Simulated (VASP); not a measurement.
A run of VASP 6.6.1 is set up as follows.

File INCAR:

```
PREC     = Accurate       # precision mode
ENCUT    = 520            # plane-wave cutoff, eV
EDIFF    = 1E-6           # SCF threshold, eV
ISMEAR   = 1              # smearing method
SIGMA    = 0.1106         # smearing width, eV
LREAL    = False          # projectors in reciprocal space
LASPH    = True           # aspherical terms in the spheres
NELM     = 200            # most SCF steps
ALGO     = Normal         # electronic algorithm
ISIF     = 2              # what is computed and relaxed
LWAVE    = False          # write WAVECAR
LCHARG   = False          # write CHGCAR
LMAXMIX  = 6              # l up to which the mixer works
LDAU     = True           # DFT+U
LDAUTYPE = 2            
LDAUL    = -1 3 -1 -1 2   # shell
LDAUU    = 0 2.04 0 0 5.5 # U, eV
LDAUJ    = 0 0 0 0 0    
LDAUPRINT= 1            
GGA      = PE             # functional
NBANDS   = 48             # bands
GGA_COMPAT= False
```

Contents of KPOINTS:

```
Automatic mesh
0
Gamma
  5 4 2
  0.5 0 0.5
```

The input POSCAR:

```
Na2GdCu2PtSe2
1.0
    3.7649480000      0.0024210000      0.0031150000
    0.0028840000      4.4807570000      0.0037540000
    0.0083720000      0.0084720000     10.1167170000
Pt Gd Se Na Cu
1 1 2 2 2
Direct
    0.0310890000      0.9366660000      0.1378770000
    0.5200000000      0.3620100000      0.1188870000
    0.5461430000      0.0897000000      0.3665640000
    0.0049780000      0.6340210000      0.7296290000
    0.5417020000      0.0438580000      0.6572360000
    0.0478360000      0.5576190000      0.4755060000
    0.9584210000      0.1353760000      0.8711930000
    0.5819510000      0.5878700000      0.8873230000
```

Potentials or basis: VASP PAW PBE potentials, release 64 (Pt, Gd, Se, Na_pv, Cu).

The run is started by

```console
$ cat potpaw_PBE.64/Pt/POTCAR potpaw_PBE.64/Gd/POTCAR potpaw_PBE.64/Se/POTCAR potpaw_PBE.64/Na_pv/POTCAR potpaw_PBE.64/Cu/POTCAR > POTCAR
$ mpirun -np 1 vasp_std > vasp.out
```

Problem. What does it give for the largest force?

Solution. 1.485 eV/Å.

Problem. What does it give for the pressure?

Solution. 2.4 GPa.

Forces on the atoms (eV/Å):
```
Pt  -0.325 -0.998 -0.732
Gd  -0.031  0.898  1.149
Se   0.033 -0.469  0.308
Se   1.132 -0.766  0.581
Na  -0.492  0.728 -0.492
Na   0.023  0.027 -1.399
Cu   0.518 -0.379  1.021
Cu  -0.857  0.959 -0.437
```

Caveat: the stress differs along the axes, from -2 to 6 GPa; spin-orbit coupling is left out, which moves the levels of the heavy elements; a shifted mesh leaves out Γ, where band edges can lie; forces of over 1 eV/Å act on the atoms, so gaps and moduli don't describe the material at rest. Spin polarisation is off, so any magnetic state and its effect on volume and gap are missing.

Run time: the PBE+U single point behind this (8 atoms in its input) took 31 min on one MPI rank of Intel Xeon 8259CL. The host was shared with other jobs, which can slow a run.
